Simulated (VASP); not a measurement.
Input of a VASP 6.6.1 run:

File POSCAR:

```
TaTeS
1.0
    3.2681413113      0.0000000000      0.0000000000
   -1.6340706557      2.8302933988      0.0000000000
    0.0000000000      0.0000000000     19.2841000000
Ta S Te
1 1 1
Direct
    0.0000000000      0.0000000000      0.5136755522
    0.3333333333      0.6666666667      0.5851492792
    0.6666666667      0.3333333333      0.4148507208
```

File INCAR.step1:

```
SYSTEM = TaTeS
PREC = Accurate ; ENCUT = 440
ISMEAR = -1 ; SIGMA = 0.05
LREAL = .FALSE. ; LASPH = .TRUE.
NELM = 200 ; LMAXMIX = 4
LDAU = .TRUE. ; LDAUTYPE = 2
LDAUL = 2 -1 -1 ; LDAUU = 4 0 0
LDAUJ = 0 0 0 ; LDIPOL = .TRUE.
IDIPOL = 3 ; DIPOL = 0.5 0.5 0.505
ISYM = 0 ; NBANDS = 18
GGA = PE ; ALGO = Normal
EDIFF = 1E-5 ; LWAVE = .TRUE.
LCHARG = .FALSE. ; GGA_COMPAT = .FALSE.
NELMDL = -8
```

Contents of INCAR.step2:

```
SYSTEM = TaTeS
PREC = Accurate ; ENCUT = 440
EDIFF = 1E-6 ; ISMEAR = -1
SIGMA = 0.05 ; LREAL = .FALSE.
LASPH = .TRUE. ; NELM = 200
ALGO = Normal ; ISIF = 2
LWAVE = .FALSE. ; LCHARG = .TRUE.
LMAXMIX = 4 ; LDAU = .TRUE.
LDAUTYPE = 2 ; LDAUL = 2 -1 -1
LDAUU = 4 0 0 ; LDAUJ = 0 0 0
LDAUPRINT = 1 ; LDIPOL = .TRUE.
IDIPOL = 3 ; DIPOL = 0.5 0.5 0.505
METAGGA = R2SCAN ; LMIXTAU = .TRUE.
LELF = .TRUE. ; LVHAR = .TRUE.
LVACPOTAV = .TRUE. ; ISYM = 0
NBANDS = 18 ; ISTART = 1
GGA_COMPAT = .FALSE.
```

KPOINTS

```
Automatic mesh
0
Gamma
  12 12 1
  0.5 0.5 0
```

Potentials or basis: VASP PAW PBE potentials, release 64 (Ta_pv, S, Te).

Launch:

```console
$ cat potpaw_PBE.64/Ta_pv/POTCAR potpaw_PBE.64/S/POTCAR potpaw_PBE.64/Te/POTCAR > POTCAR
$ cp INCAR.step1 INCAR
$ mpirun -np 1 vasp_std > vasp.out
$ cp INCAR.step2 INCAR
$ mpirun -np 1 vasp_std > vasp.out
```

Predict the largest force.

3.084 eV/Å.

Eigenvalues of the final occupation matrices:
| site | spin | trace | eigenvalues |
| --- | --- | --- | --- |
| site 1 d | 1 | 1.22 | 0.20 0.22 0.22 0.29 0.29 |
| site 1 d | 2 | 1.22 | 0.20 0.22 0.22 0.29 0.29 |

Caveat: the PAW data sets were made with another functional, which shifts forces and pressure a little; spin-orbit coupling is left out, which moves the levels of the heavy elements; U without spin polarisation on a metal has little footing.

Time and hardware: the r2SCAN+U single point behind this (3 atoms in its input) took 18 min of wall time on one MPI rank of Intel Xeon 6975P-C (Granite Rapids). The host was shared with other jobs, which can slow a run.
